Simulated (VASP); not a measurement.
# Mg5Sn (P-6m2) in VASP: a series of runs

Runs on Mg5Sn. Level: PBEsol. Tasks: single point.

Program: VASP 6.6.1. These are calculated values, not measurements. Logs are shortened: lines on timing, memory, paths and dates and some standing lists are left out, and cuts for length are marked.

### 1 The cell of the first run

Symmetry: P-6m2, No. 187, hexagonal system. Conventional cell: a = 3.249 Å, b = 3.249 Å, c = 15.489 Å, α = 90.00°, β = 90.00°, γ = 120.00°. Within 4.2 Å of Mg (site symmetry 3m) lie 3 Sn at 3.16 Å and 9 Mg at 3.23 to 3.25 Å. Within 4.2 Å of Mg (site symmetry 3m) lie 12 Mg at 3.18 to 3.25 Å. Mg (site symmetry -6m2) has 12 Mg at 3.18 to 3.25 Å within 4.2 Å. Within 4.2 Å of Sn (site symmetry -6m2) lie 6 Mg at 3.16 Å and 6 Sn at 3.25 Å.

### 2 Single point, PBEsol

INCAR reads:

```
PREC = Accurate
ENCUT = 600
EDIFF = 1E-6
ISMEAR = 1
SIGMA = 0.15
LREAL = False
LASPH = True
NELM = 120
ALGO = Normal
ISIF = 2
LWAVE = False
LCHARG = False
GGA = PS
NBANDS = 21
GGA_COMPAT = False
```

KPOINTS reads:

```
Automatic mesh
0
Gamma
  8 8 2
```

POSCAR reads:

```
Mg5Sn
1.0
    3.2486280000      0.0000000000      0.0000000000
   -1.6243140000      2.8133943754      0.0000000000
    0.0000000000      0.0000000000     15.4885610000
Mg Sn
5 1
Direct
    0.0000000000      0.0000000000      0.1641300000
    0.0000000000      0.0000000000      0.8358700000
    0.6666666667      0.3333333333      0.3339080000
    0.6666666667      0.3333333333      0.6660920000
    0.0000000000      0.0000000000      0.5000000000
    0.6666666667      0.3333333333      0.0000000000
```

Potentials or basis: VASP PAW PBE potentials, release 64 (Mg, Sn_d).

Run with:

```
cat potpaw_PBE.64/Mg/POTCAR potpaw_PBE.64/Sn_d/POTCAR > POTCAR
mpirun -np 1 vasp_std > vasp.out
```

OUTCAR:

```text
PREC = Accurate
   ENCUT = 600
   EDIFF = 1E-6
   ISMEAR = 1
   LREAL = False
   LASPH = True
   NELM = 120
   ISIF = 2
   GGA = PS

 ion  position               nearest neighbor table
   1  0.000  0.000  0.164-   6 3.16   6 3.16   6 3.16   3 3.23   3 3.23   3 3.23
   2  0.000  0.000  0.836-   6 3.16   6 3.16   6 3.16   4 3.23   4 3.23   4 3.23
   3  0.667  0.333  0.334-   5 3.18   5 3.18   5 3.18   1 3.23   1 3.23   1 3.23
   4  0.667  0.333  0.666-   5 3.18   5 3.18   5 3.18   2 3.23   2 3.23   2 3.23
   5  0.000  0.000  0.500-   3 3.18   4 3.18   3 3.18   4 3.18   3 3.18   4 3.18
   6  0.667  0.333  0.000-   1 3.16   2 3.16   1 3.16   2 3.16   1 3.16   2 3.16

  LATTYP: Found a hexagonal cell.
 ALAT       =     3.2486280000
 C/A-ratio  =     4.7677237899

  Lattice vectors:

 A1 = (   3.2486280000,   0.0000000000,   0.0000000000)
 A2 = (  -1.6243140000,   2.8133943754,   0.0000000000)
 A3 = (   0.0000000000,   0.0000000000,  15.4885610000)

Analysis of symmetry for initial positions (statically):
=====================================================================
 Subroutine PRICEL returns:
 Original cell was already a primitive cell.

 Routine SETGRP: Setting up the symmetry group for a
 hexagonal supercell.

 Subroutine GETGRP returns: Found 12 space group operations
 (whereof 12 operations were pure point group operations)
 out of a pool of 24 trial point group operations.

The static configuration has the point symmetry D_3h.

Analysis of symmetry for dynamics (positions and initial velocities):
=====================================================================
 Subroutine PRICEL returns:
 Original cell was already a primitive cell.

 Routine SETGRP: Setting up the symmetry group for a
 hexagonal supercell.

 Subroutine GETGRP returns: Found 12 space group operations
 (whereof 12 operations were pure point group operations)
 out of a pool of 24 trial point group operations.

The dynamic configuration has the point symmetry D_3h.

 Subroutine INISYM returns: Found 12 space group operations
 (whereof 12 operations are pure point group operations),
 and found     1 'primitive' translations

----------------------------------------------------------------------------------------

                                     Primitive cell

  volume of cell :     141.5604

  direct lattice vectors                    reciprocal lattice vectors
     3.248628000  0.000000000  0.000000000     0.307822256  0.177721262  0.000000000
    -1.624314000  2.813394375  0.000000000     0.000000000  0.355442525  0.000000000
     0.000000000  0.000000000 15.488561000     0.000000000  0.000000000  0.064563777

  length of vectors
     3.248628000  3.248628000 15.488561000     0.355442525  0.355442525  0.064563777

  position of ions in fractional coordinates (direct lattice)
     0.000000000  0.000000000  0.164130000
     0.000000000  0.000000000  0.835870000
     0.666666667  0.333333333  0.333908000
     0.666666667  0.333333333  0.666092000
     0.000000000  0.000000000  0.500000000
     0.666666667  0.333333333  0.000000000

  ion indices of the primitive-cell ions
   primitive index   ion index
                 1           1
                 2           2
                 3           3
                 4           4
                 5           5
                 6           6

----------------------------------------------------------------------------------------

 KPOINTS: Automatic mesh

Automatic generation of k-mesh.
 Grid dimensions read from file:
 generate k-points for:    8    8    2

 Generating k-lattice:

  Cartesian coordinates                     Fractional coordinates (reciprocal lattice)
     0.038477782  0.022215158  0.000000000     0.125000000  0.000000000  0.000000000
     0.000000000  0.044430316  0.000000000     0.000000000  0.125000000  0.000000000
     0.000000000  0.000000000  0.032281889     0.000000000  0.000000000  0.500000000

  Length of vectors
     0.044430316  0.044430316  0.032281889

  Shift w.r.t. Gamma in fractional coordinates (k-lattice)
     0.000000000  0.000000000  0.000000000

 Subroutine IBZKPT returns following result:
 ===========================================

 Found     20 irreducible k-points:

 Following reciprocal coordinates:
            Coordinates               Weight
  0.000000  0.000000  0.000000      1.000000
  0.125000  0.000000  0.000000      6.000000
  0.250000  0.000000  0.000000      6.000000
  0.375000  0.000000  0.000000      6.000000
  0.500000  0.000000  0.000000      3.000000
  0.125000  0.125000  0.000000      6.000000
[... 12 lines left out ...]
  0.250000  0.250000  0.500000      6.000000
  0.375000  0.250000  0.500000      6.000000
   k-points           NKPTS =     20   k-points in BZ     NKDIM =     20   number of bands    NBANDS=     21
   number of dos      NEDOS =    301   number of ions     NIONS =      6
   total plane-waves  NPLWV =  98784
   dimension x,y,z NGX =    28 NGY =   28 NGZ =  126
   dimension x,y,z NGXF=    56 NGYF=   56 NGZF=  252
   ions per type =               5   1
   NGX,Y,Z   is equivalent  to a cutoff of  14.33, 14.33, 13.52 a.u.
   NGXF,Y,Z  is equivalent  to a cutoff of  28.66, 28.66, 27.05 a.u.
 SYSTEM =  unknown system
   PREC   = accura    normal or accurate (medium, high low for compatibility)
   ISTART =      0    job   : 0-new  1-cont  2-samecut
   ICHARG =      2    charge: 1-file 2-atom 10-const
   ISPIN  =      1    spin polarized calculation?
   LNONCOLLINEAR =      F non collinear calculations
   LSORBIT =      F    spin-orbit coupling
   LASPH  =      T    aspherical Exc in radial PAW
   ENCUT  =  600.0 eV  44.10 Ry    6.64 a.u.   6.49  6.49 30.93*2*pi/ulx,y,z
   NELM   =    120;   NELMIN=  2; NELMDL= -5     # of ELM steps
   EDIFF  = 0.1E-05   stopping-criterion for ELM
   LREAL  =      F    real-space projection
[... 7 lines left out ...]
   TEBEG  =    0.0;   TEEND  =   0.0 temperature during run
   PSTRESS=    0.0 pullay stress
   NELECT =      24.0000    total number of electrons
   NUPDOWN=      -1.0000    fix difference up-down
   EMIN   =  10.00;   EMAX   =-10.00  energy-range for DOS
   EFERMI =   0.00;   METHOD = LEGACY
   ISMEAR =     1;   SIGMA  =   0.15  broadening in eV -4-tet -1-fermi 0-gaus
   EFERMI_NEDOS =   21; number of points for ismear=-14 and -15
   IALGO  =     38    algorithm
   IMIX   =      4    mixing-type and parameters
     AMIX     =   0.40;   BMIX     =  1.00
     AMIX_MAG =   1.60;   BMIX_MAG =  1.00
  volume/ion in A,a.u.               =      23.59       159.22
  Fermi-wavevector in a.u.,A,eV,Ry     =   0.906076  1.712236 11.170029  0.820974
  Thomas-Fermi vector in A             =   2.029721
   LORBIT       =      0    0 simple, 1 ext, 2 COOP (PROOUT), +10 PAW based schemes
   GGA     = PS    functional components
   LHFCALC =     F    Hartree Fock is set to
   AEXX    =    0.0000 exact exchange contribution
   IVDW    =     0    specifies the selected vdW correction
   LEPSILON=     F    determine dielectric tensor
   LRPA    =     F    only Hartree local field effects (RPA)
 non-spin polarized calculation
 Methfessel and Paxton  Order N= 1 SIGMA  =   0.15
  energy-cutoff  :      600.00
  volume of cell :      141.56
 maximum number of plane-waves:      4777
 NGX is ok and might be reduce to    28

 number of electron      23.9999999 magnetization

 Free energy of the ion-electron system (eV)
  ---------------------------------------------------
  ext. energy  EPLUGINS =         0.00000000
  ---------------------------------------------------
  free energy    TOTEN  =       -13.05938379 eV

  energy without entropy =      -13.05648311  energy(sigma->0) =      -13.05841690

 E-fermi :   3.6312     XC(G=0):  -8.9050

 val. band max:        3.6213484932   @ k =   0.3750   0.1250   0.0000
 cond. band min:       3.6536657434   @ k =   0.5000   0.0000   0.0000
 fundamental gap:      0.0323172502
 Fermi energy:         3.6312276324

 k-point     1 :       0.0000    0.0000    0.0000
  band No.  band energies     occupation
      1     -17.4634      2.00000
      2     -17.4541      2.00000
      3     -17.4541      2.00000
      4     -17.3283      2.00000
      5     -17.3283      2.00000
      6      -6.5469      2.00000
[... 13 lines left out ...]
     20      14.2538      0.00000
     21      14.4390      0.00000

 k-point     2 :       0.1250    0.0000    0.0000
  band No.  band energies     occupation
      1     -17.4669      2.00000
      2     -17.4378      2.00000
      3     -17.4252      2.00000
      4     -17.3446      2.00000
      5     -17.3320      2.00000
      6      -6.2411      2.00000
[... 13 lines left out ...]
     20      11.5916      0.00000
     21      12.3838      0.00000

 k-point     3 :       0.2500    0.0000    0.0000
  band No.  band energies     occupation
      1     -17.4927      2.00000
      2     -17.3834      2.00000
      3     -17.3819      2.00000
      4     -17.3548      2.00000
      5     -17.3409      2.00000
      6      -5.3201      2.00000
[... 13 lines left out ...]
     20       9.2168      0.00000
     21      11.2366      0.00000

 k-point     4 :       0.3750    0.0000    0.0000
  band No.  band energies     occupation
      1     -17.5191      2.00000
      2     -17.4215      2.00000
      3     -17.3498      2.00000
      4     -17.3268      2.00000
      5     -17.2832      2.00000
      6      -3.8015      2.00000
[... 13 lines left out ...]
     20       8.5862      0.00000
     21       8.9157      0.00000

 k-point     5 :       0.5000    0.0000    0.0000
  band No.  band energies     occupation
      1     -17.5301      2.00000
      2     -17.4372      2.00000
      3     -17.3534      2.00000
      4     -17.3043      2.00000
      5     -17.2533      2.00000
      6      -2.2876      2.00000
[... 13 lines left out ...]
     20       7.4542      0.00000
     21       9.8795      0.00000

 k-point     6 :       0.1250    0.1250    0.0000
  band No.  band energies     occupation
      1     -17.4629      2.00000
      2     -17.4335      2.00000
      3     -17.3703      2.00000
      4     -17.3625      2.00000
      5     -17.3401      2.00000
      6      -5.6274      2.00000
[... 13 lines left out ...]
     20       9.6464      0.00000
     21      10.5907      0.00000

 k-point     7 :       0.2500    0.1250    0.0000
  band No.  band energies     occupation
      1     -17.4794      2.00000
      2     -17.4047      2.00000
      3     -17.3805      2.00000
      4     -17.3529      2.00000
      5     -17.2994      2.00000
      6      -4.4026      2.00000
[... 13 lines left out ...]
     20       7.9227      0.00000
     21       8.4959      0.00000
[... 195 lines left out ...]
      1     -17.4629      2.00000
      2     -17.4335      2.00000
      3     -17.3703      2.00000
      4     -17.3625      2.00000
      5     -17.3401      2.00000
      6      -5.6274      2.00000
[... 13 lines left out ...]
     20       9.7555      0.00000
     21       9.7870      0.00000

 k-point    17 :       0.2500    0.1250    0.5000
  band No.  band energies     occupation
      1     -17.4794      2.00000
      2     -17.4047      2.00000
      3     -17.3805      2.00000
      4     -17.3529      2.00000
      5     -17.2994      2.00000
      6      -4.4025      2.00000
[... 13 lines left out ...]
     20       8.5242      0.00000
     21       8.9897      0.00000

 k-point    18 :       0.3750    0.1250    0.5000
  band No.  band energies     occupation
      1     -17.4953      2.00000
      2     -17.4285      2.00000
      3     -17.3622      2.00000
      4     -17.3204      2.00000
      5     -17.2734      2.00000
      6      -2.6776      2.00000
[... 13 lines left out ...]
     20       7.3549      0.00000
     21       8.1600      0.00000

 k-point    19 :       0.2500    0.2500    0.5000
  band No.  band energies     occupation
      1     -17.4324      2.00000
      2     -17.4164      2.00000
      3     -17.3749      2.00000
      4     -17.3743      2.00000
      5     -17.2833      2.00000
      6      -2.9274      2.00000
[... 13 lines left out ...]
     20       7.0211      0.00000
     21       7.0665      0.00000

 k-point    20 :       0.3750    0.2500    0.5000
  band No.  band energies     occupation
      1     -17.4182      2.00000
      2     -17.4170      2.00000
      3     -17.3874      2.00000
      4     -17.3237      2.00000
      5     -17.3207      2.00000
      6      -1.5937      2.00000
[... 13 lines left out ...]
     20       6.0462     -0.00000
     21       6.0502     -0.00000

------------------------ aborting loop because EDIFF is reached ----------------------------------------

  FORCE on cell =-STRESS in cart. coord.  units (eV):
  Direction    XX          YY          ZZ          XY          YZ          ZX
  --------------------------------------------------------------------------------------
  -------------------------------------------------------------------------------------
  Total        0.1148049      0.1148049     -2.6570593      0.0000000     -0.0000000      0.0000000
  in kB        1.2993596      1.2993596    -30.0725440      0.0000000     -0.0000000      0.0000000
  external PRESSURE =      -9.1579416 kB  Pullay stress =       0.0000000 kB

 VOLUME and BASIS-vectors are now :
 -----------------------------------------------------------------------------
  energy-cutoff  :      600.00
  volume of cell :      141.56
      direct lattice vectors                 reciprocal lattice vectors
     3.248628000  0.000000000  0.000000000     0.307822256  0.177721262  0.000000000
    -1.624314000  2.813394375  0.000000000     0.000000000  0.355442525  0.000000000
     0.000000000  0.000000000 15.488561000     0.000000000  0.000000000  0.064563777

 POSITION                                       TOTAL-FORCE (eV/Angst)
 -----------------------------------------------------------------------------------
      0.00000      0.00000      2.54214        -0.000000     -0.000000     -0.029830
      0.00000      0.00000     12.94642         0.000000     -0.000000      0.029830
      1.62431      0.93780      5.17175         0.000000      0.000000     -0.107486
      1.62431      0.93780     10.31681         0.000000      0.000000      0.107486
      0.00000      0.00000      7.74428         0.000000     -0.000000      0.000000
      1.62431      0.93780      0.00000        -0.000000      0.000000      0.000000
 -----------------------------------------------------------------------------------
    total drift:                               -0.000000      0.000000      0.000000

  FREE ENERGIE OF THE ION-ELECTRON SYSTEM (eV)
  ---------------------------------------------------
  free  energy   TOTEN  =       -13.0593837900 eV

  energy  without entropy=      -13.0564831136  energy(sigma->0) =      -13.05841690
```

Run time: 2.7 min. Hardware: 1 thread of Intel Xeon 8259CL, shared host; peak memory 0.34 GiB.

Results:

```yaml
Free_energy: -13.0594 eV
Pressure: -0.9 GPa
Largest_force: 0.107 eV/Å
Band_gap_on_the_k_mesh: zero (bands 12 and 13 overlap by 1.73 eV)
```

Forces on the atoms (eV/Å):
```
Mg   0.000  0.000 -0.030
Mg   0.000  0.000  0.030
Mg   0.000  0.000 -0.107
Mg   0.000  0.000  0.107
Mg   0.000  0.000  0.000
Sn   0.000  0.000  0.000
```

Caveat: the PAW data sets were made with another functional, which shifts forces and pressure a little; spin-orbit coupling is left out, which moves the levels of the heavy elements.

### 3 Single point, PBEsol

INCAR reads:

```
PREC = Accurate
ENCUT = 600
EDIFF = 1E-6
ISMEAR = 1
SIGMA = 0.15
LREAL = F
LASPH = T
NELM = 120
ALGO = Normal
ISIF = 2
LWAVE = F
LCHARG = F
GGA = PS
NBANDS = 21
GGA_COMPAT = F
```

KPOINTS reads:

```
regular mesh
0
Gamma
  10 10 2
```

POSCAR is that of step 2.

Potentials or basis: VASP PAW PBE potentials, release 64 (Mg, Sn_d).

Run with:

```
cat potpaw_PBE.64/Mg/POTCAR potpaw_PBE.64/Sn_d/POTCAR > POTCAR
mpirun -np 1 vasp_std > vasp.out
```

Run time: 3.8 min. Hardware: 1 thread of Intel Xeon 8259CL, shared host; peak memory 0.36 GiB.

Results (log left out):

- Free energy: -12.9668 eV
- Pressure: -0.7 GPa
- Largest force: 0.116 eV/Å
- Band gap on the k mesh: zero (bands 12 and 13 overlap by 1.72 eV)

Forces on the atoms (eV/Å):
```
Mg   0.000  0.000  0.037
Mg   0.000  0.000 -0.037
Mg   0.000  0.000 -0.116
Mg   0.000  0.000  0.116
Mg   0.000  0.000  0.000
Sn   0.000  0.000  0.000
```

Stress tensor (GPa, compression positive):
```
-0.06  0.00  0.00
 0.00 -0.06  0.00
 0.00  0.00 -1.96
```

Levels at points of the mesh, in eV from the Fermi level:
| k point | band 10 | band 11 | band 12 | band 13 | band 14 | band 15 |
| --- | --- | --- | --- | --- | --- | --- |
| (0.00, 0.00, 0.00) | -4.89 | -2.21 | -1.62 | 2.10 | 2.45 | 7.22 |
| (0.50, 0.00, 0.00) | -1.97 | -1.62 | -0.55 | -0.41 | -0.02 | 0.15 |
| (0.00, 0.00, 0.50) | -3.67 | -3.53 | -0.01 | 0.12 | 4.55 | 4.98 |
| (0.50, 0.00, 0.50) | -1.66 | -1.44 | -1.20 | -0.62 | 0.63 | 0.94 |

Caveat: the PAW data sets were made with another functional, which shifts forces and pressure a little; spin-orbit coupling is left out, which moves the levels of the heavy elements.

The gap in the log of VASP goes by the Fermi energy; the results here count the filled bands.